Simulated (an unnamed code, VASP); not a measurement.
## AlP: VASP beside the unnamed code

```
Al P
1.0
     0.00000    2.71695    2.71695
     2.71695    0.00000    2.71695
     2.71695    2.71695    0.00000
Al P
1 1
Direct
  0.00000 0.00000 0.00000
  0.75000 0.75000 0.75000
```

Alike in both runs: task single point; functional LDA; k mesh 10 × 10 × 10; occupations gaussian, width 0.05 eV; no spin polarisation.

|  | VASP | unnamed code |
| --- | --- | --- |
| version | VASP 6.6.1 | unnamed code |
| potentials or method | VASP PAW LDA potentials, release 64 (Al, P), cutoff 500 eV | scalar-relativistic, plane waves, PAW |
| valence electrons in the cell | 8 | 8 |

VASP gave:

* gap on the k mesh at the Fermi level (eV): 1.41
* least direct gap on the mesh (eV): 3.24
* pressure (GPa): 0.0

Problem. Which values does the unnamed code return?

Solution. gap on the k mesh at the Fermi level (eV): 1.42; least direct gap on the mesh (eV): 3.23; pressure (GPa): 0.0.

LDA's correlation is that of Perdew and Zunger in VASP and of Perdew and Wang (1992) in the unnamed code.

Cost of the runs:

|  | VASP | unnamed code |
| --- | --- | --- |
| wall time | not given | 1.7 s |
| run on | 1 core | 1 thread |
| processor | Intel Xeon 6975P-C (Granite Rapids) | Arm Neoverse V2 |
| launch command | `mpirun -np 1 vasp_std > vasp.out` | `dft run input.yaml --threads 1 --pin off --max-ram 2048MiB --backend cpu --events-out ev --progress --plain --runs-dir out` |

Each time is that of a single run on a shared host, so it is rough. A run may also have computed things that aren't shown. The unnamed code was a development build.
